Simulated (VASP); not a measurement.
# CsRu4 in VASP: further runs

Runs on CsRu4. Level: PBE. Tasks: single point.

Program: VASP 6.6.1. These are calculated values, not measurements. Logs are shortened: lines on timing, memory, paths and dates and some standing lists are left out, and cuts for length are marked.

## 1. The cell of the first run

The typed cell holds 5 atoms: a = 8.656 Å, b = 3.921 Å, c = 3.921 Å, α = 107.22°, β = 90.00°, γ = 90.00°.

The cell was generated, and may not be a known phase.

## 2. Single point, PBE

INCAR reads:

```
ALGO     = Normal         # electronic algorithm
EDIFF    = 1E-7           # SCF threshold, eV
ENCUT    = 520            # plane-wave cutoff, eV
GGA      = PE             # functional
ISIF     = 2              # what is computed and relaxed
ISMEAR   = 0              # smearing method
LASPH    = True           # aspherical terms in the spheres
LCHARG   = False          # write CHGCAR
LREAL    = False          # projectors in reciprocal space
LWAVE    = False          # write WAVECAR
NBANDS   = 40             # bands
NELM     = 100            # most SCF steps
PREC     = Accurate       # precision mode
SIGMA    = 0.2            # smearing width, eV
```

KPOINTS reads:

```
k-points
0
Gamma
  2 4 4
```

POSCAR reads:

```
CsRu4
1.0
    8.6556888298      0.0000000000      0.0000000000
    0.0000000000      3.1564207446      2.3263893497
    0.0000000000     -3.1564207446      2.3263893497
Cs Ru
1 4
Direct
    0.0000000000      0.1184008719      0.1184008719
    0.3668417078      0.4303449427      0.8059362813
    0.6331582922      0.8059362813      0.4303449427
    0.3668417078      0.8059362813      0.4303449427
    0.6331582922      0.4303449427      0.8059362813
```

Potentials or basis: VASP PAW PBE potentials, release 64 (Cs_sv, Ru_pv).

The run is started by

```bash
cat potpaw_PBE.64/Cs_sv/POTCAR potpaw_PBE.64/Ru_pv/POTCAR > POTCAR
mpirun -np 1 vasp_std > vasp.out
```

OUTCAR:

```text
EDIFF = 1E-7
   ENCUT = 520
   GGA = PE
   ISIF = 2
   ISMEAR = 0
   LASPH = True
   LREAL = False
   NELM = 100
   PREC = Accurate

 ion  position               nearest neighbor table
   1  0.000  0.118  0.118-
   2  0.367  0.430  0.806-   5 2.31   4 2.37   4 2.46   4 2.46   3 3.31
   3  0.633  0.806  0.430-   4 2.31   5 2.37   5 2.46   5 2.46   2 3.31
   4  0.367  0.806  0.430-   3 2.31   2 2.37   2 2.46   2 2.46   5 3.31
   5  0.633  0.430  0.806-   2 2.31   3 2.37   3 2.46   3 2.46   4 3.31

  LATTYP: Found a base centered orthorhombic cell.
 ALAT       =     4.6527786994
 B/A-ratio  =     1.3567895439
 C/A-ratio  =     1.8603267830

  Lattice vectors:

 A1 = (   0.0000000000,   3.1564207446,   2.3263893497)
 A2 = (   0.0000000000,  -3.1564207446,   2.3263893497)
 A3 = (   8.6556888298,   0.0000000000,   0.0000000000)

Analysis of symmetry for initial positions (statically):
=====================================================================
 Subroutine PRICEL returns:
 Original cell was already a primitive cell.

 Routine SETGRP: Setting up the symmetry group for a
 base centered orthorhombic supercell.

 Subroutine GETGRP returns: Found  4 space group operations
 (whereof  4 operations were pure point group operations)
 out of a pool of  8 trial point group operations.

The static configuration has the point symmetry C_2v.

Analysis of symmetry for dynamics (positions and initial velocities):
=====================================================================
 Subroutine PRICEL returns:
 Original cell was already a primitive cell.

 Routine SETGRP: Setting up the symmetry group for a
 base centered orthorhombic supercell.

 Subroutine GETGRP returns: Found  4 space group operations
 (whereof  4 operations were pure point group operations)
 out of a pool of  8 trial point group operations.

The dynamic configuration has the point symmetry C_2v.

 Subroutine INISYM returns: Found  4 space group operations
 (whereof  4 operations are pure point group operations),
 and found     1 'primitive' translations

----------------------------------------------------------------------------------------

                                     Primitive cell

  volume of cell :     127.1185

  direct lattice vectors                    reciprocal lattice vectors
     8.655688830  0.000000000  0.000000000     0.115530955  0.000000000  0.000000000
[... 80 lines left out ...]
   NELM   =    100;   NELMIN=  2; NELMDL= -5     # of ELM steps
   EDIFF  = 0.1E-06   stopping-criterion for ELM
   LREAL  =      F    real-space projection
   EDIFFG = 0.1E-05   stopping-criterion for IOM
   NSW    =      0    number of steps for IOM
   IBRION =     -1    ionic relax: 0-MD 1-quasi-New 2-CG
   NFREE  =      0    steps in history (QN), initial steepest desc. (CG)
   ISIF   =      2    stress and relaxation
   ISYM   =      2    0-nonsym 1-usesym 2-fastsym
   POTIM  = 0.5000    time-step for ionic-motion
   TEBEG  =    0.0;   TEEND  =   0.0 temperature during run
   PSTRESS=    0.0 pullay stress
   NELECT =      65.0000    total number of electrons
   NUPDOWN=      -1.0000    fix difference up-down
   EMIN   =  10.00;   EMAX   =-10.00  energy-range for DOS
   EFERMI =   0.00;   METHOD = LEGACY
   ISMEAR =     0;   SIGMA  =   0.20  broadening in eV -4-tet -1-fermi 0-gaus
   EFERMI_NEDOS =   21; number of points for ismear=-14 and -15
   IALGO  =     38    algorithm
   IMIX   =      4    mixing-type and parameters
     AMIX     =   0.40;   BMIX     =  1.00
     AMIX_MAG =   1.60;   BMIX_MAG =  1.00
  volume/ion in A,a.u.               =      25.42       171.57
  Fermi-wavevector in a.u.,A,eV,Ry     =   1.309111  2.473860 23.317261  1.713770
  Thomas-Fermi vector in A             =   2.439732
   LORBIT       =      0    0 simple, 1 ext, 2 COOP (PROOUT), +10 PAW based schemes
   GGA     = PE    functional components
   LHFCALC =     F    Hartree Fock is set to
   AEXX    =    0.0000 exact exchange contribution
   IVDW    =     0    specifies the selected vdW correction
   LEPSILON=     F    determine dielectric tensor
   LRPA    =     F    only Hartree local field effects (RPA)
 non-spin polarized calculation
 Gauss-broadening in eV      SIGMA  =   0.20
  energy-cutoff  :      520.00
  volume of cell :      127.12
 maximum number of plane-waves:      3452
   NGX = 33   NGY = 15   NGZ = 15

 number of electron      65.0000018 magnetization

 Free energy of the ion-electron system (eV)
  ---------------------------------------------------
  ext. energy  EPLUGINS =         0.00000000
  ---------------------------------------------------
  free energy    TOTEN  =       -33.18090807 eV

  energy without entropy =      -33.10531334  energy(sigma->0) =      -33.14311071

 E-fermi :   5.5553     XC(G=0): -10.1988

 val. band max:        5.5414192052   @ k =   0.5000  -0.2500   0.2500
 cond. band min:       5.6233581432   @ k =   0.0000  -0.2500   0.2500
 fundamental gap:      0.0819389380
 Fermi energy:         5.5553094809

 k-point     1 :       0.0000    0.0000    0.0000
  band No.  band energies     occupation
      1     -37.6536      2.00000
      2     -37.6100      2.00000
      3     -37.5372      2.00000
      4     -37.4667      2.00000
      5     -37.4039      2.00000
      6     -37.3835      2.00000
[... 591 lines left out ...]
     39       7.5751      0.00000
     40       7.5900      0.00000

------------------------ aborting loop because EDIFF is reached ----------------------------------------

  FORCE on cell =-STRESS in cart. coord.  units (eV):
  Direction    XX          YY          ZZ          XY          YZ          ZX
  --------------------------------------------------------------------------------------
  -------------------------------------------------------------------------------------
  Total        0.8409043      0.1278666      0.1897934      0.0000000      0.0000000      0.0000000
  in kB       10.5985937      1.6116055      2.3921195      0.0000000      0.0000000      0.0000000
  external PRESSURE =       4.8674396 kB  Pullay stress =       0.0000000 kB

 VOLUME and BASIS-vectors are now :
 -----------------------------------------------------------------------------
  energy-cutoff  :      520.00
  volume of cell :      127.12
      direct lattice vectors                 reciprocal lattice vectors
     8.655688830  0.000000000  0.000000000     0.115530955  0.000000000  0.000000000
     0.000000000  3.156420745  2.326389350     0.000000000  0.158407272  0.214925331
     0.000000000 -3.156420745  2.326389350     0.000000000 -0.158407272  0.214925331

 POSITION                                       TOTAL-FORCE (eV/Angst)
 -----------------------------------------------------------------------------------
      0.00000      0.00000      0.55089         0.000000     -0.000000     -0.000282
      3.17527     -1.18552      2.87607        -0.047125     -0.052193      0.000071
      5.48042      1.18552      2.87607         0.047125      0.052193      0.000071
      3.17527      1.18552      2.87607        -0.047125      0.052193      0.000071
      5.48042     -1.18552      2.87607         0.047125     -0.052193      0.000071
 -----------------------------------------------------------------------------------
    total drift:                                0.000000      0.000000     -0.000073

  FREE ENERGIE OF THE ION-ELECTRON SYSTEM (eV)
  ---------------------------------------------------
  free  energy   TOTEN  =       -33.1809080673 eV

  energy  without entropy=      -33.1053133439  energy(sigma->0) =      -33.14311071
```

OSZICAR:

```text
N       E                     dE             d eps       ncg     rms          rms(c)
DAV:   1     0.694811820464E+03    0.69481E+03   -0.37579E+04  1208   0.158E+03
DAV:   2    -0.391052796804E+01   -0.69872E+03   -0.66964E+03  1232   0.464E+02
DAV:   3    -0.340457370120E+02   -0.30135E+02   -0.29100E+02  1408   0.887E+01
DAV:   4    -0.346467671472E+02   -0.60103E+00   -0.59879E+00  1280   0.113E+01
DAV:   5    -0.346612762695E+02   -0.14509E-01   -0.14504E-01  1432   0.162E+00    0.172E+01
DAV:   6    -0.334242099580E+02    0.12371E+01   -0.36768E+00  1208   0.121E+01    0.603E+00
DAV:   7    -0.332134483440E+02    0.21076E+00   -0.54657E-01  1232   0.325E+00    0.193E+00
DAV:   8    -0.331843796692E+02    0.29069E-01   -0.92329E-02  1240   0.179E+00    0.572E-01
DAV:   9    -0.331802304147E+02    0.41493E-02   -0.15756E-02  1344   0.549E-01    0.192E-01
DAV:  10    -0.331807388583E+02   -0.50844E-03   -0.12406E-03  1200   0.206E-01    0.545E-02
DAV:  11    -0.331808930700E+02   -0.15421E-03   -0.27400E-04  1272   0.726E-02    0.222E-02
DAV:  12    -0.331809054225E+02   -0.12353E-04   -0.29733E-05  1256   0.287E-02    0.496E-03
DAV:  13    -0.331809077794E+02   -0.23568E-05   -0.40083E-06  1224   0.984E-03    0.237E-03
DAV:  14    -0.331809078849E+02   -0.10556E-06   -0.43372E-07  1128   0.322E-03    0.638E-04
DAV:  15    -0.331809080189E+02   -0.13400E-06   -0.63870E-08   840   0.120E-03    0.163E-04
DAV:  16    -0.331809080673E+02   -0.48341E-07   -0.79425E-09   704   0.396E-04
   1 F= -.33180908E+02 E0= -.33143111E+02  d E =-.755947E-01
```

Wall time 50 s (1 thread of Intel Xeon 6975P-C (Granite Rapids), shared host); peak memory 0.25 GiB.

What came out:

```
Free energy            : -33.1809 eV
Pressure               : 0.5 GPa
Largest force          : 0.070 eV/Å
Band gap on the k mesh : zero (an odd number of electrons rules out a gap without spin polarisation)
```

Forces on the atoms (eV/Å):
```
Cs   0.000  0.000  0.000
Ru  -0.047 -0.052  0.000
Ru   0.047  0.052  0.000
Ru  -0.047  0.052  0.000
Ru   0.047 -0.052  0.000
```

Stress tensor (GPa, compression positive):
```
1.06 0.00 0.00
0.00 0.16 0.00
0.00 0.00 0.24
```

Caveat: the k points lie up to 0.42 Å⁻¹ apart, too coarse for converged energies and pressures of a metal; spin-orbit coupling is left out, which moves the levels of the heavy elements.

## 3. Single point, PBE

This run uses another cell than the first one, of 23.48 Å³/atom.

INCAR reads:

```
PREC     = Accurate       # precision mode
ENCUT    = 500            # plane-wave cutoff, eV
EDIFF    = 1E-6           # SCF threshold, eV
ISMEAR   = 0              # smearing method
SIGMA    = 0.2            # smearing width, eV
LREAL    = F              # projectors in reciprocal space
LASPH    = T              # aspherical terms in the spheres
NELM     = 120            # most SCF steps
ALGO     = Normal         # electronic algorithm
ISIF     = 2              # what is computed and relaxed
LWAVE    = F              # write WAVECAR
LCHARG   = T              # write CHGCAR
GGA      = PE             # functional
LELF     = T              # ELF
LVHAR    = T            
NBANDS   = 40             # bands
GGA_COMPAT= F
```

KPOINTS reads:

```
Automatic mesh
0
Gamma
  3 3 5
```

POSCAR reads:

```
CsRu4
1.0
    4.1946352086     -4.9019282490      0.0000000000
    4.1946352086      4.9019282490      0.0000000000
    0.0000000000      0.0000000000      2.8544302997
Cs Ru
1 4
Direct
    0.0000000000      0.0000000000      0.0000000000
    0.3536294416      0.3536294416      0.0000000000
    0.3264542196      0.6735457804      0.5000000000
    0.6735457804      0.3264542196      0.5000000000
    0.6463705584      0.6463705584      0.0000000000
```

Potentials or basis: VASP PAW PBE potentials, release 64 (Cs_sv, Ru_pv).

The run is started by

```bash
cat potpaw_PBE.64/Cs_sv/POTCAR potpaw_PBE.64/Ru_pv/POTCAR > POTCAR
mpirun -np 1 vasp_std > vasp.out
```

Wall time 48 s (1 thread of Intel Xeon (Emerald Rapids), shared host); peak memory 0.24 GiB.

Results (log left out):

| Property | Result |
| --- | --- |
| Free energy | -30.2542 eV |
| Pressure | 0.5 GPa |
| Largest force | 0.050 eV/Å |
| Band gap on the k mesh | zero (an odd number of electrons rules out a gap without spin polarisation) |

Forces on the atoms (eV/Å):
```
Cs   0.000  0.000  0.000
Ru   0.035  0.000  0.000
Ru   0.000  0.050  0.000
Ru   0.000 -0.050  0.000
Ru  -0.035  0.000  0.000
```

Levels at points of the mesh, in eV from the Fermi level:
| k point | band 30 | band 31 | band 32 | band 33 | band 34 | band 35 |
| --- | --- | --- | --- | --- | --- | --- |
| (0.00, 0.00, 0.00) | -0.68 | -0.65 | -0.39 | 0.44 | 0.64 | 0.90 |

Caveat: the k points lie up to 0.44 Å⁻¹ apart, too coarse for converged energies and pressures of a metal; spin-orbit coupling is left out, which moves the levels of the heavy elements.

The gap in the log of VASP goes by the Fermi energy; the results here count the filled bands.